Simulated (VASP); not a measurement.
# Si (Fd-3m) in VASP: a series of runs

The runs below take Si through electric field gradients, with PBE.

All numbers are computed with VASP 6.6.1; they aren't measurements. Logs are shortened: lines on timing, memory, paths and dates and some standing lists are left out, and cuts for length are marked.

### Step 1. The cell of the first run

The structure is cubic, space group Fd-3m (No. 227). Conventional cell: a = 5.377 Å, b = 5.377 Å, c = 5.377 Å, α = 90.00°, β = 90.00°, γ = 90.00°. Within 3.1 Å of Si (site symmetry -43m) lie 4 Si at 2.33 Å.

### Step 2. Electric field gradients, PBE (19.43 Å³/atom)

Input file INCAR:

```
SYSTEM = Si
PREC = Accurate
ENCUT = 520
EDIFF = 1E-8
ISMEAR = -1
SIGMA = 0.05
LREAL = .False.
LASPH = .True.
NELM = 100
ALGO = Normal
ISIF = 2
LWAVE = .False.
LCHARG = .False.
GGA = PE
LEFG = .True.
NBANDS = 11
```

Input file KPOINTS:

```
Automatic mesh
0
Gamma
  13 13 13
  0 0 0
```

Input file POSCAR:

```
Si
1.0
    0.0000000000      2.6885525007      2.6885525007
    2.6885525007      0.0000000000      2.6885525007
    2.6885525007      2.6885525007      0.0000000000
Si
2
Direct
    0.0000000000      0.0000000000      0.0000000000
    0.2500000000      0.2500000000      0.2500000000
```

Potentials or basis: VASP PAW PBE potentials, release 64 (Si).

On the command line:

```
$ cat potpaw_PBE.64/Si/POTCAR > POTCAR
$ mpirun -np 1 vasp_std > vasp.out
```

OUTCAR:

```text
SYSTEM = Si
   PREC = Accurate
   ENCUT = 520
   EDIFF = 1E-8
   ISMEAR = -1
   LREAL = .False.
   LASPH = .True.
   NELM = 100
   ISIF = 2
   GGA = PE

 ion  position               nearest neighbor table
   1  0.000  0.000  0.000-   2 2.33   2 2.33   2 2.33   2 2.33
   2  0.250  0.250  0.250-   1 2.33   1 2.33   1 2.33   1 2.33

  LATTYP: Found a face centered cubic cell.
 ALAT       =     5.3771050014

  Lattice vectors:

 A1 = (   0.0000000000,   2.6885525007,   2.6885525007)
 A2 = (   2.6885525007,   0.0000000000,   2.6885525007)
 A3 = (   2.6885525007,   2.6885525007,   0.0000000000)

Analysis of symmetry for initial positions (statically):
=====================================================================
 Subroutine PRICEL returns:
 Original cell was already a primitive cell.

 Routine SETGRP: Setting up the symmetry group for a
 face centered cubic supercell.

 Subroutine GETGRP returns: Found 48 space group operations
 (whereof 24 operations were pure point group operations)
 out of a pool of 48 trial point group operations.

The static configuration has the point symmetry T_d .
 The point group associated with its full space group is O_h .

Analysis of symmetry for dynamics (positions and initial velocities):
=====================================================================
 Subroutine PRICEL returns:
 Original cell was already a primitive cell.

 Routine SETGRP: Setting up the symmetry group for a
 face centered cubic supercell.

 Subroutine GETGRP returns: Found 48 space group operations
 (whereof 24 operations were pure point group operations)
 out of a pool of 48 trial point group operations.

The dynamic configuration has the point symmetry T_d .
 The point group associated with its full space group is O_h .

 Subroutine INISYM returns: Found 48 space group operations
 (whereof 24 operations are pure point group operations),
 and found     1 'primitive' translations

----------------------------------------------------------------------------------------

                                     Primitive cell

  volume of cell :      38.8674

  direct lattice vectors                    reciprocal lattice vectors
     0.000000000  2.688552501  2.688552501    -0.185973679  0.185973679  0.185973679
[... 135 lines left out ...]
 val. band max:        6.1308447520   @ k =   0.0000   0.0000   0.0000
 cond. band min:       6.6794583236   @ k =   0.3846   0.3846   0.0000
 fundamental gap:      0.5486135717
 Fermi energy:         6.3850237064

 k-point     1 :       0.0000    0.0000    0.0000
  band No.  band energies     occupation
      1      -6.0339      2.00000
      2       6.1308      1.98768
      3       6.1308      1.98768
      4       6.1308      1.98768
      5       8.7082      0.00000
      6       8.7082      0.00000
      7       8.7082      0.00000
      8       9.8517      0.00000
      9      13.8653      0.00000
     10      13.8653      0.00000
     11      14.2106      0.00000
[... 309 lines left out ...]
 k-point    24 :       0.4615    0.1538    0.0000
  band No.  band energies     occupation
      1      -3.7418      2.00000
      2      -0.2617      2.00000
      3       3.5886      2.00000
      4       4.3354      2.00000
      5       8.2246      0.00000
      6      10.1643      0.00000
      7      10.7273      0.00000
      8      12.2572      0.00000
      9      15.7093      0.00000
     10      16.9963      0.00000
     11      17.9296      0.00000

 [... further k-points ...]

------------------------ aborting loop because EDIFF is reached ----------------------------------------

  FORCE on cell =-STRESS in cart. coord.  units (eV):
  Direction    XX          YY          ZZ          XY          YZ          ZX
  --------------------------------------------------------------------------------------
  -------------------------------------------------------------------------------------
  Total        1.2169118      1.2169118      1.2169118     -0.0000000      0.0000000      0.0000000
  in kB       50.1630707     50.1630707     50.1630707     -0.0000000      0.0000000      0.0000000
  external PRESSURE =      50.1630707 kB  Pullay stress =       0.0000000 kB

 VOLUME and BASIS-vectors are now :
 -----------------------------------------------------------------------------
  energy-cutoff  :      520.00
  volume of cell :       38.87
      direct lattice vectors                 reciprocal lattice vectors
     0.000000000  2.688552501  2.688552501    -0.185973679  0.185973679  0.185973679
     2.688552501  0.000000000  2.688552501     0.185973679 -0.185973679  0.185973679
     2.688552501  2.688552501  0.000000000     0.185973679  0.185973679 -0.185973679

 POSITION                                       TOTAL-FORCE (eV/Angst)
 -----------------------------------------------------------------------------------
      0.00000      0.00000      0.00000         0.000000      0.000000      0.000000
      1.34428      1.34428      1.34428        -0.000000     -0.000000     -0.000000
 -----------------------------------------------------------------------------------
    total drift:                                0.000000      0.000000     -0.000000

  FREE ENERGIE OF THE ION-ELECTRON SYSTEM (eV)
  ---------------------------------------------------
  free  energy   TOTEN  =       -10.8195403946 eV

  energy  without entropy=      -10.8195161008  energy(sigma->0) =      -10.81952825

 Electric field gradients (V/A^2)
---------------------------------------------------------------------
 ion       V_xx      V_yy      V_zz      V_xy      V_xz      V_yz
---------------------------------------------------------------------
   1      -0.000    -0.000    -0.000    -0.000    -0.000    -0.000
   2      -0.000    -0.000    -0.000    -0.000    -0.000    -0.000
---------------------------------------------------------------------

 Electric field gradients after diagonalization (V/A^2)
 (convention: |V_zz| > |V_xx| > |V_yy|)
----------------------------------------------------------------------
 ion       V_xx      V_yy      V_zz     asymmetry (V_yy - V_xx)/ V_zz
----------------------------------------------------------------------
   1       0.000     0.000    -0.000       0.000
   2       0.000     0.000    -0.000       0.000
----------------------------------------------------------------------

           NMR quadrupolar parameters

 Cq : quadrupolar parameter    Cq=e*Q*V_zz/h
 eta: asymmetry parameters     (V_yy - V_xx)/ V_zz
 Q  : nuclear electric quadrupole moment in mb (millibarn)
----------------------------------------------------------------------
 ion       Cq(MHz)       eta       Q (mb)
----------------------------------------------------------------------
   1      -0.000       0.000       1.000
   2      -0.000       0.000       1.000
----------------------------------------------------------------------
```

OSZICAR:

```text
N       E                     dE             d eps       ncg     rms          rms(c)
DAV:   1     0.619943010883E+01    0.61994E+01   -0.32086E+03  1848   0.565E+02
DAV:   2    -0.104945289011E+02   -0.16694E+02   -0.15936E+02  2422   0.828E+01
DAV:   3    -0.110137929940E+02   -0.51926E+00   -0.51776E+00  2376   0.126E+01
DAV:   4    -0.110175626125E+02   -0.37696E-02   -0.37691E-02  2202   0.134E+00
DAV:   5    -0.110175990629E+02   -0.36450E-04   -0.36450E-04  2341   0.122E-01    0.507E+00
DAV:   6    -0.108796663091E+02    0.13793E+00   -0.80870E-02  2088   0.117E+00    0.310E+00
DAV:   7    -0.108180986014E+02    0.61568E-01   -0.15156E-01  2075   0.171E+00    0.213E-01
DAV:   8    -0.108193219219E+02   -0.12233E-02   -0.64608E-03  2129   0.437E-01    0.837E-02
DAV:   9    -0.108195138969E+02   -0.19198E-03   -0.18044E-04  2315   0.840E-02    0.620E-02
DAV:  10    -0.108195398647E+02   -0.25968E-04   -0.22671E-05  2171   0.274E-02    0.687E-03
DAV:  11    -0.108195402351E+02   -0.37036E-06   -0.20435E-06  2278   0.745E-03    0.349E-03
DAV:  12    -0.108195403411E+02   -0.10610E-06   -0.42797E-07  2085   0.413E-03    0.237E-03
DAV:  13    -0.108195403886E+02   -0.47432E-07   -0.54356E-09  2170   0.475E-04    0.235E-04
DAV:  14    -0.108195403946E+02   -0.60412E-08   -0.46984E-10  1272   0.150E-04
   1 F= -.10819540E+02 E0= -.10819528E+02  d E =-.242938E-04
```

Run time: 18 s. Hardware: 1 thread of Intel Xeon Platinum 8488C (Sapphire Rapids), shared host; peak memory 0.16 GiB.

Results:

- Free energy: -10.8195 eV
- Pressure: 5.0 GPa
- Band gap on the k mesh: 0.55 eV (least direct gap 2.58 eV)
- Largest electric field gradient by atom: zero within the noise of the run

Caveat: the cell stands under pressure; an odd mesh through Γ misses points on the zone boundary, where band edges can lie.

### Step 3. Electric field gradients, PBE (19.43 Å³/atom)

Input file INCAR:

```
PREC = Accurate
ENCUT = 520
EDIFF = 1E-8
ISMEAR = -1
SIGMA = 0.05
LREAL = F
LASPH = T
NELM = 80
ALGO = Normal
ISIF = 2
LWAVE = F
LCHARG = F
GGA = PE
LEFG = T
NBANDS = 11
```

Input file KPOINTS:

```
regular mesh
0
Gamma
  13 13 13
```

POSCAR is that of step 2.

Potentials or basis: VASP PAW PBE potentials, release 64 (Si).

On the command line:

```
$ cat potpaw_PBE.64/Si/POTCAR > POTCAR
$ mpirun -np 1 vasp_std > vasp.out
```

OUTCAR:

```text
PREC = Accurate
   ENCUT = 520
   EDIFF = 1E-8
   ISMEAR = -1
   LREAL = F
   LASPH = T
   NELM = 80
   ISIF = 2
   GGA = PE

 ion  position               nearest neighbor table
   1  0.000  0.000  0.000-   2 2.33   2 2.33   2 2.33   2 2.33
   2  0.250  0.250  0.250-   1 2.33   1 2.33   1 2.33   1 2.33

  LATTYP: Found a face centered cubic cell.
 ALAT       =     5.3771050014

  Lattice vectors:

 A1 = (   0.0000000000,   2.6885525007,   2.6885525007)
 A2 = (   2.6885525007,   0.0000000000,   2.6885525007)
 A3 = (   2.6885525007,   2.6885525007,   0.0000000000)

[... 548 lines left out ...]
  free  energy   TOTEN  =       -10.8195403946 eV

  energy  without entropy=      -10.8195161008  energy(sigma->0) =      -10.81952825

 Electric field gradients (V/A^2)
---------------------------------------------------------------------
 ion       V_xx      V_yy      V_zz      V_xy      V_xz      V_yz
---------------------------------------------------------------------
   1      -0.000    -0.000    -0.000    -0.000    -0.000    -0.000
   2      -0.000    -0.000    -0.000    -0.000    -0.000    -0.000
---------------------------------------------------------------------

 Electric field gradients after diagonalization (V/A^2)
 (convention: |V_zz| > |V_xx| > |V_yy|)
----------------------------------------------------------------------
 ion       V_xx      V_yy      V_zz     asymmetry (V_yy - V_xx)/ V_zz
----------------------------------------------------------------------
   1       0.000     0.000    -0.000       0.000
   2       0.000     0.000    -0.000       0.000
----------------------------------------------------------------------

           NMR quadrupolar parameters

 Cq : quadrupolar parameter    Cq=e*Q*V_zz/h
 eta: asymmetry parameters     (V_yy - V_xx)/ V_zz
 Q  : nuclear electric quadrupole moment in mb (millibarn)
----------------------------------------------------------------------
 ion       Cq(MHz)       eta       Q (mb)
----------------------------------------------------------------------
   1      -0.000       0.000       1.000
   2      -0.000       0.000       1.000
----------------------------------------------------------------------
```

stdout:

```text
POSCAR found type information on POSCAR Si
 POSCAR found :  1 types and       2 ions
 scaLAPACK will be used
 LDA part: xc-table for (Slater+PW92), standard interpolation
 POSCAR, INCAR and KPOINTS ok, starting setup
 FFT: planning ... GRIDC
 FFT: planning ... GRID_SOFT
 FFT: planning ... GRID
 WAVECAR not read
 entering main loop
ion   1

ion   2
```

It took 23 s on 1 thread of Intel Xeon Platinum 8488C (Sapphire Rapids), shared host; peak memory 0.16 GiB.

What came out:

```
Free energy                             : -10.8195 eV
Pressure                                : 5.0 GPa
Band gap on the k mesh                  : 0.55 eV (least direct gap 2.58 eV)
Largest electric field gradient by atom : zero within the noise of the run
```

Levels at points of the mesh, in eV from the valence-band top:
```tsv
k point	band 1	band 2	band 3	band 4	band 5	band 6	band 7	band 8
(0.00, 0.00, 0.00)	-12.16	0.00	0.00	0.00	2.58	2.58	2.58	3.72
```

Caveat: the cell stands under pressure; an odd mesh through Γ misses points on the zone boundary, where band edges can lie.

### Step 4. Electric field gradients, PBE (19.95 Å³/atom)

This run uses another cell than the first one, of 19.95 Å³/atom.

Input file INCAR:

```
SYSTEM = Si
PREC = Accurate ; ENCUT = 520
EDIFF = 1E-8 ; ISMEAR = -1
SIGMA = 0.05 ; LREAL = .FALSE.
LASPH = .TRUE. ; NELM = 100
ALGO = Normal ; ISIF = 2
LWAVE = .FALSE. ; LCHARG = .FALSE.
GGA = PE ; LEFG = .TRUE.
NBANDS = 11
```

Input file KPOINTS:

```
Automatic mesh
0
G
  13 13 13
  0 0 0
```

Input file POSCAR:

```
Si
1.0
    0.0000000000      2.7119323916      2.7119323916
    2.7119323916      0.0000000000      2.7119323916
    2.7119323916      2.7119323916      0.0000000000
Si
2
Direct
    0.0000000000      0.0000000000      0.0000000000
    0.2500000000      0.2500000000      0.2500000000
```

Potentials or basis: VASP PAW PBE potentials, release 64 (Si).

On the command line:

```
$ cat potpaw_PBE.64/Si/POTCAR > POTCAR
$ mpirun -np 1 vasp_std > vasp.out
```

OUTCAR:

```text
SYSTEM = Si
   PREC = Accurate
   ENCUT = 520
   EDIFF = 1E-8
   ISMEAR = -1
   LREAL = .FALSE.
   LASPH = .TRUE.
   NELM = 100
   ISIF = 2
   GGA = PE

 ion  position               nearest neighbor table
   1  0.000  0.000  0.000-   2 2.35   2 2.35   2 2.35   2 2.35
   2  0.250  0.250  0.250-   1 2.35   1 2.35   1 2.35   1 2.35

  LATTYP: Found a face centered cubic cell.
 ALAT       =     5.4238647832

  Lattice vectors:

 A1 = (   0.0000000000,   2.7119323916,   2.7119323916)
 A2 = (   2.7119323916,   0.0000000000,   2.7119323916)
 A3 = (   2.7119323916,   2.7119323916,   0.0000000000)

Analysis of symmetry for initial positions (statically):
=====================================================================
 Subroutine PRICEL returns:
 Original cell was already a primitive cell.

 Routine SETGRP: Setting up the symmetry group for a
 face centered cubic supercell.

 Subroutine GETGRP returns: Found 48 space group operations
[... 525 lines left out ...]
  volume of cell :       39.89
      direct lattice vectors                 reciprocal lattice vectors
     0.000000000  2.711932392  2.711932392    -0.184370378  0.184370378  0.184370378
     2.711932392  0.000000000  2.711932392     0.184370378 -0.184370378  0.184370378
     2.711932392  2.711932392  0.000000000     0.184370378  0.184370378 -0.184370378

 POSITION                                       TOTAL-FORCE (eV/Angst)
 -----------------------------------------------------------------------------------
      0.00000      0.00000      0.00000         0.000000     -0.000000      0.000000
      1.35597      1.35597      1.35597        -0.000000      0.000000     -0.000000
 -----------------------------------------------------------------------------------
    total drift:                               -0.000000     -0.000000     -0.000000

  FREE ENERGIE OF THE ION-ELECTRON SYSTEM (eV)
  ---------------------------------------------------
  free  energy   TOTEN  =       -10.8427908351 eV

  energy  without entropy=      -10.8427747017  energy(sigma->0) =      -10.84278277

 Electric field gradients (V/A^2)
---------------------------------------------------------------------
 ion       V_xx      V_yy      V_zz      V_xy      V_xz      V_yz
---------------------------------------------------------------------
   1      -0.000     0.000     0.000     0.000     0.000     0.000
   2      -0.000    -0.000     0.000     0.000     0.000     0.000
---------------------------------------------------------------------

 Electric field gradients after diagonalization (V/A^2)
 (convention: |V_zz| > |V_xx| > |V_yy|)
----------------------------------------------------------------------
 ion       V_xx      V_yy      V_zz     asymmetry (V_yy - V_xx)/ V_zz
----------------------------------------------------------------------
   1      -0.000    -0.000     0.000       0.000
   2      -0.000    -0.000     0.000       0.000
----------------------------------------------------------------------

           NMR quadrupolar parameters

 Cq : quadrupolar parameter    Cq=e*Q*V_zz/h
 eta: asymmetry parameters     (V_yy - V_xx)/ V_zz
 Q  : nuclear electric quadrupole moment in mb (millibarn)
----------------------------------------------------------------------
 ion       Cq(MHz)       eta       Q (mb)
----------------------------------------------------------------------
   1       0.000       0.000       1.000
   2       0.000       0.000       1.000
----------------------------------------------------------------------
```

OSZICAR:

```text
N       E                     dE             d eps       ncg     rms          rms(c)
DAV:   1     0.593259490559E+01    0.59326E+01   -0.32053E+03  1848   0.561E+02
DAV:   2    -0.105081747833E+02   -0.16441E+02   -0.15694E+02  2352   0.837E+01
DAV:   3    -0.110210021581E+02   -0.51283E+00   -0.51134E+00  2328   0.123E+01
DAV:   4    -0.110250114732E+02   -0.40093E-02   -0.40088E-02  2202   0.138E+00
DAV:   5    -0.110250509909E+02   -0.39518E-04   -0.39517E-04  2354   0.128E-01    0.491E+00
DAV:   6    -0.108987517058E+02    0.12630E+00   -0.72515E-02  2112   0.110E+00    0.299E+00
DAV:   7    -0.108413167529E+02    0.57435E-01   -0.13901E-01  2088   0.164E+00    0.187E-01
DAV:   8    -0.108425622905E+02   -0.12455E-02   -0.60778E-03  2137   0.421E-01    0.813E-02
DAV:   9    -0.108427648925E+02   -0.20260E-03   -0.19305E-04  2294   0.855E-02    0.601E-02
DAV:  10    -0.108427901343E+02   -0.25242E-04   -0.21913E-05  2171   0.270E-02    0.588E-03
DAV:  11    -0.108427906555E+02   -0.52118E-06   -0.20407E-06  2294   0.743E-03    0.327E-03
DAV:  12    -0.108427907861E+02   -0.13055E-06   -0.43639E-07  2097   0.414E-03    0.200E-03
DAV:  13    -0.108427908281E+02   -0.42052E-07   -0.47493E-09  2203   0.450E-04    0.228E-04
DAV:  14    -0.108427908351E+02   -0.69904E-08   -0.50710E-10  1260   0.153E-04
   1 F= -.10842791E+02 E0= -.10842783E+02  d E =-.161334E-04
```

Run time: 26 s. Hardware: 1 thread of Intel Xeon Platinum 8488C (Sapphire Rapids), shared host; peak memory 0.17 GiB.

Results:

```yaml
Free_energy: -10.8428 eV
Pressure: 2.3 GPa
Band_gap_on_the_k_mesh: 0.59 eV (least direct gap 2.57 eV)
Largest_electric_field_gradient_by_atom: zero within the noise of the run
```

Caveat: an odd mesh through Γ misses points on the zone boundary, where band edges can lie.

(Continued in part 2 of 2.)
